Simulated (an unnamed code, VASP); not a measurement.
AlAs: VASP beside the unnamed code

INCAR

```
PREC = Accurate
ENCUT = 500
EDIFF = 1E-6
ISMEAR = -1
SIGMA = 0.05
LREAL = F
LASPH = T
NELM = 120
ALGO = Normal
ISIF = 2
LWAVE = F
LCHARG = F
GGA = PS
NBANDS = 11
GGA_COMPAT = F
```

The input KPOINTS:

```
regular mesh
0
Gamma
  8 8 8
```

POSCAR

```
AlAs
1.0
    0.0000000000      2.7726205221      2.7726205221
    2.7726205221      0.0000000000      2.7726205221
    2.7726205221      2.7726205221      0.0000000000
As Al
1 1
Direct
    0.7500000000      0.7500000000      0.7500000000
    0.0000000000      0.0000000000      0.0000000000
```

input.yaml

```yaml
crystal:
  lattice:
    - [0.0, 2.7726205221, 2.7726205221]
    - [2.7726205221, 0.0, 2.7726205221]
    - [2.7726205221, 2.7726205221, 0.0]
  atoms:
    - { symbol: As, position: [0.75, 0.75, 0.75] }
    - { symbol: Al, position: [0.0, 0.0, 0.0] }
kpoints:
  mp_grid: { grid: [8, 8, 8] }
scf:
  occupations: { method: fermi_dirac, width: 0.05 }
hamiltonian:
  xc: pbesol
  pseudopotentials: { kind: all_electron, lapw: { basis_error: 0.0005 } }
output:
  forces: true
  stress: true
  eigenvalues: true
```

Change from the starting cell: volume scaled by 0.94.

Alike in both runs: task single point; functional PBEsol; k mesh 8 × 8 × 8; occupations fermi-dirac, width 0.05 eV; no spin polarisation.

|  | VASP | unnamed code |
| --- | --- | --- |
| version | VASP 6.6.1 | unnamed code |
| potentials or method | VASP PAW PBE potentials, release 64 (As, Al), cutoff 500 eV | all-electron LAPW, scalar-relativistic |

The unnamed code gave:

- gap on the k mesh at the Fermi level (eV): 1.22
- least direct gap on the mesh (eV): 2.45
- pressure (GPa): 5.7

What did VASP give for the same quantities?

gap on the k mesh at the Fermi level (eV): 1.21; least direct gap on the mesh (eV): 2.47; pressure (GPa): 6.2.

VASP's potentials were made for PBE, not for PBEsol. The unnamed code ran all-electron here, and VASP with PAW potentials.

How long it took:

- unnamed code: 13 s of wall time on 1 thread of an Arm Neoverse V1, started by `dft run input.yaml --threads 1 --pin off --max-ram 3072MiB --backend cpu --events-out ev --progress --plain --runs-dir out`.

Each run was timed once on a host shared with other jobs, which can slow it. A time includes anything else that the run computed. The unnamed code was a development build. These times show the scale of the cost.
